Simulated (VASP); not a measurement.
# BeTe in VASP: notebook, part 2 of 2

VASP 6.6.1. The steps go on from the part before.

## Step 4: Relaxation of cell and atoms, PBE

This run uses another cell than the first one, of 22.75 Å³/atom, 1.002 times its volume.

Input file INCAR:

```
SYSTEM = BeTe
  PREC = Accurate
  ENCUT = 600
  EDIFF = 1E-6
  ISMEAR = 0
  SIGMA = 0.02
  LREAL = .False.
  LASPH = .True.
  NELM = 60
  ALGO = Normal
  ISIF = 3
  LWAVE = .False.
  LCHARG = .False.
  GGA = PE
  IBRION = 2
  NSW = 100
  EDIFFG = -0.01
```

Input file KPOINTS:

```
regular mesh
0
Gamma
  8 8 8
  0 0 0
```

Input file POSCAR:

```
BeTe
1.0
    0.0000000000      2.8336246151      2.8336246151
    2.8336246151      0.0000000000      2.8336246151
    2.8336246151      2.8336246151      0.0000000000
Be Te
1 1
Direct
    0.7500000000      0.7500000000      0.7500000000
    0.0000000000      0.0000000000      0.0000000000
```

Potentials or basis: VASP PAW PBE potentials, release 64 (Be, Te).

Launch:

```bash
$ cat potpaw_PBE.64/Be/POTCAR potpaw_PBE.64/Te/POTCAR > POTCAR
$ mpirun -np 1 vasp_std > vasp.out
```

OUTCAR:

```text
SYSTEM = BeTe
   PREC = Accurate
   ENCUT = 600
   EDIFF = 1E-6
   ISMEAR = 0
   LREAL = .False.
   LASPH = .True.
   NELM = 60
   ISIF = 3
   GGA = PE
   IBRION = 2
   NSW = 100
   EDIFFG = -0.01

 ion  position               nearest neighbor table
   1  0.750  0.750  0.750-   2 2.45   2 2.45   2 2.45   2 2.45
   2  0.000  0.000  0.000-   1 2.45   1 2.45   1 2.45   1 2.45

  LATTYP: Found a face centered cubic cell.
 ALAT       =     5.6672492302

  Lattice vectors:

 A1 = (   0.0000000000,   2.8336246151,   2.8336246151)
 A2 = (   2.8336246151,   0.0000000000,   2.8336246151)
 A3 = (   2.8336246151,   2.8336246151,   0.0000000000)

Analysis of symmetry for initial positions (statically):
=====================================================================
 Subroutine PRICEL returns:
 Original cell was already a primitive cell.

 Routine SETGRP: Setting up the symmetry group for a
 face centered cubic supercell.

 Subroutine GETGRP returns: Found 24 space group operations
 (whereof 24 operations were pure point group operations)
 out of a pool of 48 trial point group operations.

The static configuration has the point symmetry T_d .

Analysis of symmetry for dynamics (positions and initial velocities):
=====================================================================
 Subroutine PRICEL returns:
 Original cell was already a primitive cell.

 Routine SETGRP: Setting up the symmetry group for a
 face centered cubic supercell.

 Subroutine GETGRP returns: Found 24 space group operations
 (whereof 24 operations were pure point group operations)
 out of a pool of 48 trial point group operations.

The dynamic configuration has the point symmetry T_d .

 Subroutine INISYM returns: Found 24 space group operations
[... 118 lines left out ...]
  volume/ion in A,a.u.               =      22.75       153.54
  Fermi-wavevector in a.u.,A,eV,Ry     =   0.917105  1.733078 11.443616  0.841082
  Thomas-Fermi vector in A             =   2.042036
   LORBIT       =      0    0 simple, 1 ext, 2 COOP (PROOUT), +10 PAW based schemes
   GGA     = PE    functional components
   LHFCALC =     F    Hartree Fock is set to
   AEXX    =    0.0000 exact exchange contribution
   IVDW    =     0    specifies the selected vdW correction
   LEPSILON=     F    determine dielectric tensor
   LRPA    =     F    only Hartree local field effects (RPA)
 conjugate gradient relaxation of ions
 non-spin polarized calculation
 Gauss-broadening in eV      SIGMA  =   0.02
  energy-cutoff  :      600.00
  volume of cell :       45.50
 maximum number of plane-waves:      1540
   NGX = 17   NGY = 17   NGZ = 17

 number of electron       8.0000000 magnetization

 Free energy of the ion-electron system (eV)
  ---------------------------------------------------
  ext. energy  EPLUGINS =         0.00000000
  ---------------------------------------------------
  free energy    TOTEN  =        -7.62454132 eV

  energy without entropy =       -7.62454132  energy(sigma->0) =       -7.62454132

 E-fermi :   4.9705     XC(G=0):  -8.9817

 val. band max:        4.8885624577   @ k =   0.0000   0.0000   0.0000
 cond. band min:       6.9074875805   @ k =   0.5000   0.5000   0.0000
 fundamental gap:      2.0189251227
 Fermi energy:         4.9705458205

 k-point     1 :       0.0000    0.0000    0.0000
  band No.  band energies     occupation
      1      -7.2865      2.00000
      2       4.8886      2.00000
      3       4.8886      2.00000
      4       4.8886      2.00000
      5       8.5135      0.00000
      6       8.5135      0.00000
      7       8.5135      0.00000
      8       8.5740      0.00000
[... 243 lines left out ...]
 k-point    24 :      -0.3750    0.2500    0.1250
  band No.  band energies     occupation
      1      -5.7567      2.00000
      2      -0.1232      2.00000
      3       2.0595      2.00000
      4       3.0374      2.00000
      5       9.0697      0.00000
      6       9.2781      0.00000
      7      11.4966      0.00000
      8      12.5785      0.00000

 [... further k-points ...]

------------------------ aborting loop because EDIFF is reached ----------------------------------------

  FORCE on cell =-STRESS in cart. coord.  units (eV):
  Direction    XX          YY          ZZ          XY          YZ          ZX
  --------------------------------------------------------------------------------------
  -------------------------------------------------------------------------------------
  Total        0.0095252      0.0095252      0.0095252      0.0000000      0.0000000      0.0000000
  in kB        0.3353732      0.3353732      0.3353732      0.0000000      0.0000000      0.0000000
  external PRESSURE =       0.3353732 kB  Pullay stress =       0.0000000 kB

 VOLUME and BASIS-vectors are now :
 -----------------------------------------------------------------------------
  energy-cutoff  :      600.00
  volume of cell :       45.50
      direct lattice vectors                 reciprocal lattice vectors
     0.000000000  2.833624615  2.833624615    -0.176452448  0.176452448  0.176452448
     2.833624615  0.000000000  2.833624615     0.176452448 -0.176452448  0.176452448
     2.833624615  2.833624615  0.000000000     0.176452448  0.176452448 -0.176452448

 POSITION                                       TOTAL-FORCE (eV/Angst)
 -----------------------------------------------------------------------------------
      4.25044      4.25044      4.25044        -0.000000      0.000000      0.000000
      0.00000      0.00000      0.00000         0.000000     -0.000000     -0.000000
 -----------------------------------------------------------------------------------
    total drift:                                0.000000      0.000000      0.000000

  FREE ENERGIE OF THE ION-ELECTRON SYSTEM (eV)
  ---------------------------------------------------
  free  energy   TOTEN  =        -7.6245413229 eV

  energy  without entropy=       -7.6245413229  energy(sigma->0) =       -7.62454132

 reached required accuracy - stopping structural energy minimisation
```

Wall time 5.2 s (1 thread of Intel Xeon 6975P-C (Granite Rapids), shared host); peak memory 0.18 GiB.

What came out:

- Free energy: -7.6245 eV
- Pressure after relaxing: 0.0 GPa
- Band gap on the k mesh: 2.02 eV, indirect (least direct gap 3.62 eV)

Final structure:
```yaml
crystal:
  lattice:
    - [0.00000, 2.83362, 2.83362]
    - [2.83362, 0.00000, 2.83362]
    - [2.83362, 2.83362, 0.00000]
  atoms:
    - { symbol: Be, position: [0.75000, 0.75000, 0.75000] }
    - { symbol: Te, position: [0.00000, 0.00000, 0.00000] }
```

Caveat: the relaxation stopped at its first step, so nothing moved; spin-orbit coupling is left out, which moves the levels of the heavy elements. A k mesh can miss the band edges.

## Step 5: Single point, PBE

Input file INCAR:

```
  ALGO = Normal
  EDIFF = 1E-6
  ENCUT = 520
  GGA = PE
  ISIF = 2
  ISMEAR = 0
  LASPH = True
  LCHARG = False
  LREAL = False
  LWAVE = False
  NBANDS = 16
  NELM = 60
  PREC = Accurate
  SIGMA = 0.1
```

Input file KPOINTS:

```
k-points
0
Gamma
  6 6 6
```

Input file POSCAR:

```
BeTe
1.0
   -2.8313134292      0.0000000000     -2.8313134292
   -2.8313134292     -2.8313134292      0.0000000000
   -5.6626268583      2.8313134292      2.8313134292
Be Te
2 2
Direct
    0.8750000000      0.8750000000      0.3750000000
    0.3750000000      0.3750000000      0.8750000000
    1.0000000000      1.0000000000      0.0000000000
    0.5000000000      0.5000000000      0.5000000000
```

Launch:

```bash
$ cat potpaw_PBE.64/Be/POTCAR potpaw_PBE.64/Te/POTCAR > POTCAR
$ mpirun -np 1 vasp_std > vasp.out
```

Wall time 22 s (1 thread of Intel Xeon 6975P-C (Granite Rapids), shared host); peak memory 0.22 GiB.

Results (log left out):

| Quantity | Value |
| --- | --- |
| Free energy | -15.2439 eV |
| Pressure | 0.2 GPa |
| Band gap on the k mesh | 2.01 eV |

Levels at points of the mesh, in eV from the valence-band top:
| k point | band 4 | band 5 | band 6 | band 7 | band 8 | band 9 | band 10 | band 11 | band 12 | band 13 |
| --- | --- | --- | --- | --- | --- | --- | --- | --- | --- | --- |
| (0.00, 0.00, 0.00) | -1.11 | -1.11 | 0.00 | 0.00 | 0.00 | 3.03 | 3.62 | 3.62 | 3.62 | 3.70 |
| (0.50, 0.00, 0.00) | -4.76 | -2.93 | -2.93 | -1.97 | -1.97 | 2.98 | 2.98 | 5.51 | 5.51 | 6.46 |
| (0.50, 0.50, 0.00) | -5.03 | -2.58 | -2.58 | -1.11 | -1.11 | 2.01 | 2.69 | 3.03 | 4.60 | 4.60 |
| (0.00, 0.00, 0.50) | -3.26 | -0.66 | -0.66 | -0.66 | -0.66 | 3.28 | 3.28 | 4.48 | 4.48 | 4.48 |

Caveat: spin-orbit coupling is left out, which moves the levels of the heavy elements.

## Step 6: Single point, PBE

Input file INCAR:

```
SYSTEM = BeTe
  PREC = Accurate
  ENCUT = 520
  EDIFF = 1E-6
  ISMEAR = 0
  SIGMA = 0.1
  LREAL = .False.
  LASPH = .True.
  NELM = 100
  ALGO = Normal
  ISIF = 2
  LWAVE = .False.
  LCHARG = .False.
  GGA = PE
  NBANDS = 16
```

Input file KPOINTS:

```
regular mesh
0
Gamma
  6 6 6
  0 0 0
```

Input file POSCAR:

```
BeTe
1.0
   -2.8337287420      0.0004689449     -2.8335989710
   -2.8339934813     -2.8311457809      0.0007971577
   -5.6606379632      2.8228035925      2.8259774577
Be Te
2 2
Direct
    0.8752191637      0.8744621908      0.3751389976
    0.3746691241      0.3752153127      0.8751432344
    0.9999044546      1.0006653480     -0.0001684386
    0.5002072577      0.4996571486      0.4998862066
```

Potentials or basis: VASP PAW PBE potentials, release 64 (Be, Te).

Launch:

```bash
$ cat potpaw_PBE.64/Be/POTCAR potpaw_PBE.64/Te/POTCAR > POTCAR
$ mpirun -np 1 vasp_std > vasp.out
```

Wall time 69 s (1 thread of Intel Xeon 6975P-C (Granite Rapids), shared host); peak memory 0.3 GiB.

It converged, with:

```
Free energy            : -15.2438 eV
Pressure               : 0.2 GPa
Largest force          : 0.015 eV/Å
Band gap on the k mesh : 2.00 eV
```

Forces on the atoms (eV/Å):
```
Be  -0.003 -0.004  0.002
Be  -0.010 -0.006 -0.002
Te   0.011  0.010  0.002
Te   0.002 -0.001 -0.002
```

Stress tensor (GPa, compression positive):
```
 0.19 -0.04 -0.02
-0.04  0.25  0.07
-0.02  0.07  0.19
```

Levels at points of the mesh, in eV from the valence-band top:
| k point | band 4 | band 5 | band 6 | band 7 | band 8 | band 9 | band 10 | band 11 | band 12 | band 13 |
| --- | --- | --- | --- | --- | --- | --- | --- | --- | --- | --- |
| (0.00, 0.00, 0.00) | -1.13 | -1.12 | -0.02 | -0.01 | 0.00 | 3.00 | 3.60 | 3.61 | 3.62 | 3.70 |
| (0.50, 0.00, 0.00) | -4.77 | -2.94 | -2.94 | -1.99 | -1.99 | 2.96 | 2.97 | 5.52 | 5.53 | 6.46 |
| (0.00, 0.50, 0.00) | -4.77 | -2.94 | -2.93 | -1.99 | -1.99 | 2.96 | 2.96 | 5.51 | 5.52 | 6.46 |
| (0.50, 0.50, 0.00) | -5.04 | -2.60 | -2.59 | -1.12 | -1.11 | 2.00 | 2.68 | 3.03 | 4.58 | 4.59 |
| (0.00, 0.00, 0.50) | -3.27 | -0.69 | -0.68 | -0.67 | -0.67 | 3.25 | 3.25 | 4.46 | 4.46 | 4.47 |
| (0.50, 0.00, 0.50) | -5.04 | -2.60 | -2.59 | -1.12 | -1.11 | 2.00 | 2.68 | 3.03 | 4.58 | 4.60 |
| (0.00, 0.50, 0.50) | -5.04 | -2.61 | -2.59 | -1.12 | -1.10 | 2.00 | 2.67 | 3.03 | 4.58 | 4.59 |
| (0.50, 0.50, 0.50) | -4.77 | -2.94 | -2.94 | -1.99 | -1.99 | 2.96 | 2.97 | 5.52 | 5.53 | 6.46 |

Caveat: spin-orbit coupling is left out, which moves the levels of the heavy elements.

## Step 7: The runs side by side

| task | cell | k mesh | cutoff (eV) | smearing | gap on the mesh (eV) | pressure (GPa) | largest force (eV/Å) |
| --- | --- | --- | --- | --- | --- | --- | --- |
| single point | a = 4.004 Å, angles 60.0°, 2 atoms | 8 × 8 × 8 | 520 | gaussian 0.02 eV | 2.01 | 0.2 | - |
| single point | a = 4.008 Å, angles 120.0, 120.0, 60.0°, 2 atoms | 6 × 6 × 6 | 520 | gaussian 0.1 eV | 2.01 | 0.1 | 0.02 |
| relaxation of cell and atoms | relaxed from a = 4.007 Å, angles 60.0°, 2 atoms | 8 × 8 × 8 | 600 | gaussian 0.02 eV | 2.02 | 0.0 | - |
| single point | a = 4.004, b = 4.004, c = 6.935 Å, angles 73.2, 73.2, 60.0°, 4 atoms | 6 × 6 × 6 | 520 | gaussian 0.1 eV | 2.01 | 0.2 | - |
| single point | a = 4.007, b = 4.006, c = 6.928 Å, angles 73.1, 73.2, 60.0°, 4 atoms | 6 × 6 × 6 | 520 | gaussian 0.1 eV | 2.00 | 0.2 | 0.01 |

Alike in all rows: level PBE; potentials or basis VASP PAW PBE potentials, release 64 (Be, Te); no spin polarisation.

Caveats: spin-orbit coupling is left out, which moves the levels of the heavy elements; the relaxation stopped at its first step, so nothing moved (some runs).

Absolute energies hang on the potentials; compare differences alone.
